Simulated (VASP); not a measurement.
Wanted: the native input for a VASP 6.6.1 run.

```yaml
Task: single point
Functional: PBE
Dispersion: D3(BJ)
Potentials_or_basis: VASP PAW PBE potentials, release 64 (Si, O)
Cutoff: 520 eV
k_mesh: 7 × 7 × 1
Occupations: gaussian, width 0.05 eV
Spin: collinear spin, ferromagnetic start
Starting_moments: "[0.0, 0.0, 0.0, 0.0, 2.0] μB"
Dipole_correction: yes
Further_INCAR_settings: ALGO = Normal; EDIFF = 1e-06; NBANDS = 23
```

The structure of Si4O lies in POSCAR:

```
Si4O
1.0
    3.8333442603      0.0000000000      0.0000000000
    0.0000000000      3.8333442603      0.0000000000
    0.0000000000      0.0000000000     21.2034818054
Si O
4 1
Direct
    0.0000000000      0.5000000000      0.1886482624
    0.0000000000      0.0000000000      0.2525666261
    0.5000000000      0.0000000000      0.3191936744
    0.5000000000      0.5000000000      0.3821769405
    0.8750000000      0.8750000000      0.5000821046
```

These files were run (other wordings do the same):

INCAR

```
SYSTEM = Si4O
PREC = Accurate
ENCUT = 520
EDIFF = 1E-6
ISMEAR = 0
SIGMA = 0.05
LREAL = .False.
LASPH = .True.
NELM = 150
ALGO = Normal
ISIF = 2
LWAVE = .False.
LCHARG = .False.
ISPIN = 2
MAGMOM = 0 0 0 0 2
LORBIT = 11
LDIPOL = .True.
IDIPOL = 3
DIPOL = 0.5 0.5 0.329
GGA = PE
IVDW = 12
NBANDS = 23
```

KPOINTS

```
Automatic mesh
0
Gamma
  7 7 1
  0 0 0
```

Potentials or basis: VASP PAW PBE potentials, release 64 (Si, O).

Command:

```bash
$ cat potpaw_PBE.64/Si/POTCAR potpaw_PBE.64/O/POTCAR > POTCAR
$ mpirun -np 1 vasp_std > vasp.out
```

It gave:

```yaml
Largest_force: 0.691 eV/Å
Net_moment: 1.85 μB per cell
Site_moments: Si -0.01, -0.00, +0.01, +0.04; O +1.40 μB
Valence_electrons_inside_the_program's_atomic_spheres: Si 1.58, 1.67, 1.56 (each value once); O 4.58
Dispersion_energy_per_atom: -0.198 eV
```

Wall time 29 min on 1 thread of Oxide Virtual Turin-like Processor, with other jobs on the host, peak memory 0.62 GiB.
